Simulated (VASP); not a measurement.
# NaTlS2 (P3m1) in VASP: a series of runs

Runs on NaTlS2. Level: PBEsol. Tasks: single point.

Program: VASP 6.6.1. These are calculated values, not measurements. Logs are shortened: lines on timing, memory, paths and dates and some standing lists are left out, and cuts for length are marked.

## 1. The cell of the first run

The structure is trigonal, space group P3m1 (No. 156). Conventional cell: a = 4.231 Å, b = 4.231 Å, c = 7.336 Å, α = 90.00°, β = 90.00°, γ = 120.00°. Na (site symmetry 3m) has 4 S at 2.63 to 2.85 Å within 3.5 Å. Tl (site symmetry 3m) has 4 S at 2.39 to 2.69 Å within 3.2 Å. Within 3.5 Å of S (site symmetry 3m) lie 3 Tl at 2.69 Å and 1 Na at 2.85 Å. S (site symmetry 3m) has 1 Tl at 2.39 Å and 3 Na at 2.63 Å within 3.2 Å.

## 2. Single point, PBEsol

File INCAR:

```
SYSTEM = NaTlS2
  ALGO = Normal
  EDIFF = 1E-6
  ENCUT = 500
  GGA = PS
  GGA_COMPAT = .FALSE.
  ISIF = 2
  ISMEAR = 1
  LASPH = .TRUE.
  LCHARG = .TRUE.
  LELF = .TRUE.
  LREAL = .FALSE.
  LVHAR = .TRUE.
  LWAVE = .FALSE.
  NBANDS = 24
  NELM = 120
  PREC = Accurate
  SIGMA = 0.2
```

File KPOINTS:

```
k-points
0
G
  6 6 2
  0 0 0
```

File POSCAR:

```
NaTlS2
1.0
    4.2311230403      0.0000000000      0.0000000000
   -2.1155615201      3.6642600395      0.0000000000
    0.0000000000      0.0000000000      7.3361961240
Na Tl S
1 1 2
Direct
    0.3333333333      0.6666666667     -0.0114881650
    0.6666666667      0.3333333333      0.5296057462
    0.3333333333      0.6666666667      0.3763231478
    0.6666666667      0.3333333333      0.8555592712
```

Potentials or basis: VASP PAW PBE potentials, release 64 (Na_pv, Tl_d, S).

Command:

```bash
$ cat potpaw_PBE.64/Na_pv/POTCAR potpaw_PBE.64/Tl_d/POTCAR potpaw_PBE.64/S/POTCAR > POTCAR
$ mpirun -np 1 vasp_std > vasp.out
```

OUTCAR:

```text
SYSTEM = NaTlS2
   EDIFF = 1E-6
   ENCUT = 500
   GGA = PS
   ISIF = 2
   ISMEAR = 1
   LASPH = .TRUE.
   LREAL = .FALSE.
   NELM = 120
   PREC = Accurate

 ion  position               nearest neighbor table
   1  0.333  0.667  0.989-   4 2.63   4 2.63   4 2.63
   2  0.667  0.333  0.530-   4 2.39   3 2.69   3 2.69   3 2.69
   3  0.333  0.667  0.376-   2 2.69   2 2.69   2 2.69
   4  0.667  0.333  0.856-   2 2.39   1 2.63   1 2.63   1 2.63

  LATTYP: Found a hexagonal cell.
 ALAT       =     4.2311230403
 C/A-ratio  =     1.7338649938

  Lattice vectors:

 A1 = (   4.2311230403,   0.0000000000,   0.0000000000)
 A2 = (  -2.1155615201,   3.6642600395,   0.0000000000)
 A3 = (   0.0000000000,   0.0000000000,   7.3361961240)

Analysis of symmetry for initial positions (statically):
=====================================================================
 Subroutine PRICEL returns:
 Original cell was already a primitive cell.

 Routine SETGRP: Setting up the symmetry group for a
 hexagonal supercell.

 Subroutine GETGRP returns: Found  6 space group operations
 (whereof  6 operations were pure point group operations)
 out of a pool of 24 trial point group operations.

The static configuration has the point symmetry C_3v.

Analysis of symmetry for dynamics (positions and initial velocities):
=====================================================================
 Subroutine PRICEL returns:
 Original cell was already a primitive cell.

 Routine SETGRP: Setting up the symmetry group for a
 hexagonal supercell.

 Subroutine GETGRP returns: Found  6 space group operations
 (whereof  6 operations were pure point group operations)
 out of a pool of 24 trial point group operations.

The dynamic configuration has the point symmetry C_3v.

 Subroutine INISYM returns: Found  6 space group operations
 (whereof  6 operations are pure point group operations),
 and found     1 'primitive' translations

----------------------------------------------------------------------------------------

                                     Primitive cell
[... 76 lines left out ...]
   ISTART =      0    job   : 0-new  1-cont  2-samecut
   ICHARG =      2    charge: 1-file 2-atom 10-const
   ISPIN  =      1    spin polarized calculation?
   LNONCOLLINEAR =      F non collinear calculations
   LSORBIT =      F    spin-orbit coupling
   LASPH  =      T    aspherical Exc in radial PAW
   ENCUT  =  500.0 eV  36.75 Ry    6.06 a.u.   7.71  7.71 13.38*2*pi/ulx,y,z
   NELM   =    120;   NELMIN=  2; NELMDL= -5     # of ELM steps
   EDIFF  = 0.1E-05   stopping-criterion for ELM
   LREAL  =      F    real-space projection
   EDIFFG = 0.1E-04   stopping-criterion for IOM
   NSW    =      0    number of steps for IOM
   IBRION =     -1    ionic relax: 0-MD 1-quasi-New 2-CG
   NFREE  =      0    steps in history (QN), initial steepest desc. (CG)
   ISIF   =      2    stress and relaxation
   ISYM   =      2    0-nonsym 1-usesym 2-fastsym
   POTIM  = 0.5000    time-step for ionic-motion
   TEBEG  =    0.0;   TEEND  =   0.0 temperature during run
   PSTRESS=    0.0 pullay stress
   NELECT =      32.0000    total number of electrons
   NUPDOWN=      -1.0000    fix difference up-down
   EMIN   =  10.00;   EMAX   =-10.00  energy-range for DOS
   EFERMI =   0.00;   METHOD = LEGACY
   ISMEAR =     1;   SIGMA  =   0.20  broadening in eV -4-tet -1-fermi 0-gaus
   EFERMI_NEDOS =   21; number of points for ismear=-14 and -15
   IALGO  =     38    algorithm
   IMIX   =      4    mixing-type and parameters
     AMIX     =   0.40;   BMIX     =  1.00
     AMIX_MAG =   1.60;   BMIX_MAG =  1.00
  volume/ion in A,a.u.               =      28.43       191.89
  Fermi-wavevector in a.u.,A,eV,Ry     =   1.072722  2.027151 15.656667  1.150733
  Thomas-Fermi vector in A             =   2.208500
   LORBIT       =      0    0 simple, 1 ext, 2 COOP (PROOUT), +10 PAW based schemes
   GGA     = PS    functional components
   LHFCALC =     F    Hartree Fock is set to
   AEXX    =    0.0000 exact exchange contribution
   IVDW    =     0    specifies the selected vdW correction
   LEPSILON=     F    determine dielectric tensor
   LRPA    =     F    only Hartree local field effects (RPA)
 non-spin polarized calculation
 Methfessel and Paxton  Order N= 1 SIGMA  =   0.20
  energy-cutoff  :      500.00
  volume of cell :      113.74
 maximum number of plane-waves:      2910
 NGX is ok and might be reduce to    32
   NGX = 15   NGY = 15   NGZ = 27

 number of electron      31.9999994 magnetization

 Free energy of the ion-electron system (eV)
  ---------------------------------------------------
  ext. energy  EPLUGINS =         0.00000000
  ---------------------------------------------------
  free energy    TOTEN  =       -14.53558140 eV

  energy without entropy =      -14.54095728  energy(sigma->0) =      -14.53737336

 E-fermi :   1.6134     XC(G=0):  -8.1926

 val. band max:        1.5541303995   @ k =   0.0000   0.0000   0.0000
 cond. band min:       1.9519716838   @ k =   0.0000   0.0000   0.5000
 fundamental gap:      0.3978412843
 Fermi energy:         1.6133582376

 k-point     1 :       0.0000    0.0000    0.0000
  band No.  band energies     occupation
      1     -20.3187      2.00000
      2     -20.3096      2.00000
      3     -20.3096      2.00000
      4     -11.0722      2.00000
      5     -10.5091      2.00000
      6      -9.4869      2.00000
[... 367 lines left out ...]
     23      10.3142      0.00000
     24      10.3512      0.00000

------------------------ aborting loop because EDIFF is reached ----------------------------------------

  FORCE on cell =-STRESS in cart. coord.  units (eV):
  Direction    XX          YY          ZZ          XY          YZ          ZX
  --------------------------------------------------------------------------------------
  -------------------------------------------------------------------------------------
  Total       -0.3694746     -0.3694746     -0.2363001     -0.0000000      0.0000000      0.0000000
  in kB       -5.2045395     -5.2045395     -3.3286004     -0.0000000      0.0000000      0.0000000
  external PRESSURE =      -4.5792265 kB  Pullay stress =       0.0000000 kB

 VOLUME and BASIS-vectors are now :
 -----------------------------------------------------------------------------
  energy-cutoff  :      500.00
  volume of cell :      113.74
      direct lattice vectors                 reciprocal lattice vectors
     4.231123040  0.000000000  0.000000000     0.236343871  0.136453198  0.000000000
    -2.115561520  3.664260039  0.000000000     0.000000000  0.272906396  0.000000000
     0.000000000  0.000000000  7.336196124     0.000000000  0.000000000  0.136310423

 POSITION                                       TOTAL-FORCE (eV/Angst)
 -----------------------------------------------------------------------------------
     -0.00000      2.44284      7.25192         0.000000     -0.000000     -0.010840
      2.11556      1.22142      3.88529         0.000000      0.000000     -0.041916
     -0.00000      2.44284      2.76078        -0.000000      0.000000      0.096708
      2.11556      1.22142      6.27655         0.000000      0.000000     -0.043951
 -----------------------------------------------------------------------------------
    total drift:                               -0.000002      0.000001     -0.000428

  FREE ENERGIE OF THE ION-ELECTRON SYSTEM (eV)
  ---------------------------------------------------
  free  energy   TOTEN  =       -14.5355813951 eV

  energy  without entropy=      -14.5409572783  energy(sigma->0) =      -14.53737336
```

OSZICAR:

```text
N       E                     dE             d eps       ncg     rms          rms(c)
DAV:   1     0.217081255060E+03    0.21708E+03   -0.14912E+04   680   0.122E+03
DAV:   2     0.473488851801E+00   -0.21661E+03   -0.20270E+03   736   0.296E+02
DAV:   3    -0.153747134623E+02   -0.15848E+02   -0.15602E+02   856   0.779E+01
DAV:   4    -0.157384013765E+02   -0.36369E+00   -0.36324E+00   784   0.129E+01
DAV:   5    -0.157476563544E+02   -0.92550E-02   -0.92547E-02   872   0.208E+00    0.963E+00
DAV:   6    -0.146121953408E+02    0.11355E+01   -0.12756E+00   864   0.991E+00    0.716E+00
DAV:   7    -0.145490998457E+02    0.63095E-01   -0.80720E-01   856   0.550E+00    0.302E+00
DAV:   8    -0.145376497842E+02    0.11450E-01   -0.11774E-01   768   0.283E+00    0.867E-01
DAV:   9    -0.145346351728E+02    0.30146E-02   -0.12716E-02   872   0.866E-01    0.346E-01
DAV:  10    -0.145348555682E+02   -0.22040E-03   -0.36917E-03   856   0.413E-01    0.213E-01
DAV:  11    -0.145355192109E+02   -0.66364E-03   -0.13803E-03   680   0.196E-01    0.427E-02
DAV:  12    -0.145355510644E+02   -0.31853E-04   -0.85879E-05   864   0.652E-02    0.365E-02
DAV:  13    -0.145355654362E+02   -0.14372E-04   -0.53330E-05   712   0.325E-02    0.235E-02
DAV:  14    -0.145355791400E+02   -0.13704E-04   -0.14458E-05   728   0.213E-02    0.139E-02
DAV:  15    -0.145355812693E+02   -0.21293E-05   -0.37852E-06   736   0.111E-02    0.745E-03
DAV:  16    -0.145355813951E+02   -0.12581E-06   -0.43547E-07   576   0.345E-03
   1 F= -.14535581E+02 E0= -.14537373E+02  d E =0.537588E-02
```

It took 53 s on 1 thread of Intel Xeon (Emerald Rapids), shared host; peak memory 0.24 GiB.

Results:

| Property | Result |
| --- | --- |
| Free energy | -14.5356 eV |
| Pressure | -0.5 GPa |
| Largest force | 0.097 eV/Å |
| Band gap on the k mesh | zero (filled and empty bands touch) |

Forces on the atoms (eV/Å):
```
Na   0.000  0.000 -0.011
Tl   0.000  0.000 -0.042
S    0.000  0.000  0.097
S    0.000  0.000 -0.044
```

Stress tensor (GPa, compression positive):
```
-0.52  0.00  0.00
 0.00 -0.52  0.00
 0.00  0.00 -0.33
```

Caveat: the k points lie up to 0.43 Å⁻¹ apart; the PAW data sets were made with another functional, which shifts forces and pressure a little; spin-orbit coupling is left out, which moves the levels of the heavy elements.

## 3. Single point, PBEsol

File INCAR:

```
PREC = Accurate
ENCUT = 500
EDIFF = 1E-6
ISMEAR = -1
SIGMA = 0.02
LREAL = False
LASPH = True
NELM = 120
ALGO = Normal
ISIF = 2
LWAVE = False
LCHARG = False
GGA = PS
NBANDS = 24
ISYM = 0
GGA_COMPAT = False
```

File KPOINTS:

```
Automatic mesh
0
Gamma
  6 6 2
  0.5 0.5 0.5
```

POSCAR is that of step 2.

Potentials or basis: VASP PAW PBE potentials, release 64 (Na_pv, Tl_d, S).

Command:

```bash
$ cat potpaw_PBE.64/Na_pv/POTCAR potpaw_PBE.64/Tl_d/POTCAR potpaw_PBE.64/S/POTCAR > POTCAR
$ mpirun -np 1 vasp_std > vasp.out
```

OUTCAR:

```text
PREC = Accurate
   ENCUT = 500
   EDIFF = 1E-6
   ISMEAR = -1
   LREAL = False
   LASPH = True
   NELM = 120
   ISIF = 2
   GGA = PS
   ISYM = 0

 ion  position               nearest neighbor table
   1  0.333  0.667  0.989-   4 2.63   4 2.63   4 2.63
   2  0.667  0.333  0.530-   4 2.39   3 2.69   3 2.69   3 2.69
   3  0.333  0.667  0.376-   2 2.69   2 2.69   2 2.69
   4  0.667  0.333  0.856-   2 2.39   1 2.63   1 2.63   1 2.63

IMPORTANT INFORMATION: All symmetrisations will be switched off!
[... 808 lines left out ...]
  --------------------------------------------------------------------------------------
  -------------------------------------------------------------------------------------
  Total       -0.3690553     -0.3690458     -0.3659979      0.0000093     -0.0000009     -0.0000011
  in kB       -5.1986334     -5.1984994     -5.1555657      0.0001317     -0.0000120     -0.0000150
  external PRESSURE =      -5.1842328 kB  Pullay stress =       0.0000000 kB

 VOLUME and BASIS-vectors are now :
 -----------------------------------------------------------------------------
  energy-cutoff  :      500.00
  volume of cell :      113.74
      direct lattice vectors                 reciprocal lattice vectors
     4.231123040  0.000000000  0.000000000     0.236343871  0.136453198  0.000000000
    -2.115561520  3.664260039  0.000000000     0.000000000  0.272906396  0.000000000
     0.000000000  0.000000000  7.336196124     0.000000000  0.000000000  0.136310423

 POSITION                                       TOTAL-FORCE (eV/Angst)
 -----------------------------------------------------------------------------------
     -0.00000      2.44284      7.25192        -0.000002      0.000001     -0.041592
      2.11556      1.22142      3.88529         0.000000     -0.000000      0.060998
     -0.00000      2.44284      2.76078         0.000001     -0.000001      0.072792
      2.11556      1.22142      6.27655         0.000000     -0.000001     -0.092198
 -----------------------------------------------------------------------------------
    total drift:                               -0.000003      0.000002     -0.000466

  FREE ENERGIE OF THE ION-ELECTRON SYSTEM (eV)
  ---------------------------------------------------
  free  energy   TOTEN  =       -14.5332980855 eV

  energy  without entropy=      -14.5332940888  energy(sigma->0) =      -14.53329609
```

OSZICAR:

```text
N       E                     dE             d eps       ncg     rms          rms(c)
DAV:   1     0.218699130685E+03    0.21870E+03   -0.14902E+04  5184   0.121E+03
DAV:   2     0.132108733903E+01   -0.21738E+03   -0.20377E+03  5496   0.300E+02
DAV:   3    -0.153343899264E+02   -0.16655E+02   -0.16348E+02  6592   0.790E+01
DAV:   4    -0.157444863736E+02   -0.41010E+00   -0.40963E+00  5968   0.136E+01
DAV:   5    -0.157547889459E+02   -0.10303E-01   -0.10302E-01  6920   0.216E+00    0.963E+00
DAV:   6    -0.146229232980E+02    0.11319E+01   -0.12643E+00  6880   0.991E+00    0.715E+00
DAV:   7    -0.145470043227E+02    0.75919E-01   -0.83211E-01  6848   0.560E+00    0.296E+00
DAV:   8    -0.145344193820E+02    0.12585E-01   -0.11033E-01  5856   0.259E+00    0.836E-01
DAV:   9    -0.145322570514E+02    0.21623E-02   -0.10776E-02  6888   0.784E-01    0.332E-01
DAV:  10    -0.145325978887E+02   -0.34084E-03   -0.26739E-03  6008   0.344E-01    0.208E-01
DAV:  11    -0.145332810918E+02   -0.68320E-03   -0.16894E-03  6064   0.211E-01    0.542E-02
DAV:  12    -0.145332725992E+02    0.84925E-05   -0.83968E-05  6864   0.732E-02    0.442E-02
DAV:  13    -0.145332809967E+02   -0.83974E-05   -0.49976E-05  6216   0.300E-02    0.236E-02
DAV:  14    -0.145332950426E+02   -0.14046E-04   -0.17269E-05  6048   0.225E-02    0.134E-02
DAV:  15    -0.145332979012E+02   -0.28586E-05   -0.58664E-06  6360   0.119E-02    0.997E-03
DAV:  16    -0.145332980855E+02   -0.18438E-06   -0.37375E-07  4824   0.338E-03
   1 F= -.14533298E+02 E0= -.14533296E+02  d E =-.399672E-05
```

stdout:

```text
POSCAR found type information on POSCAR NaTlS
 POSCAR found :  3 types and       4 ions
 scaLAPACK will be used
 -----------------------------------------------------------------------------
|                                                                             |
|                                                                             |
|     You enforced a specific xc type in the INCAR file but a different       |
|     I HOPE YOU KNOW WHAT YOU ARE DOING!                                     |
|                                                                             |
 -----------------------------------------------------------------------------

 LDA part: xc-table for (Slater+PW92), standard interpolation
 POSCAR, INCAR and KPOINTS ok, starting setup
 FFT: planning ... GRIDC
 FFT: planning ... GRID_SOFT
 FFT: planning ... GRID
 WAVECAR not read
 entering main loop
```

Run time: 7.6 min. Hardware: 1 thread of Intel Xeon 8481C, shared host; peak memory 0.41 GiB.

What came out:

```yaml
Free_energy: -14.5333 eV
Pressure: -0.5 GPa
Largest_force: 0.092 eV/Å
Band_gap_on_the_k_mesh: 0.37 eV (least direct gap 0.38 eV)
```

Forces on the atoms (eV/Å):
```
Na   0.000  0.000 -0.042
Tl   0.000  0.000  0.061
S    0.000  0.000  0.073
S    0.000  0.000 -0.092
```

Caveat: the PAW data sets were made with another functional, which shifts forces and pressure a little; spin-orbit coupling is left out, which moves the levels of the heavy elements; a shifted mesh leaves out Γ, where band edges can lie.

The gap in the log of VASP goes by the Fermi energy; the results here count the filled bands.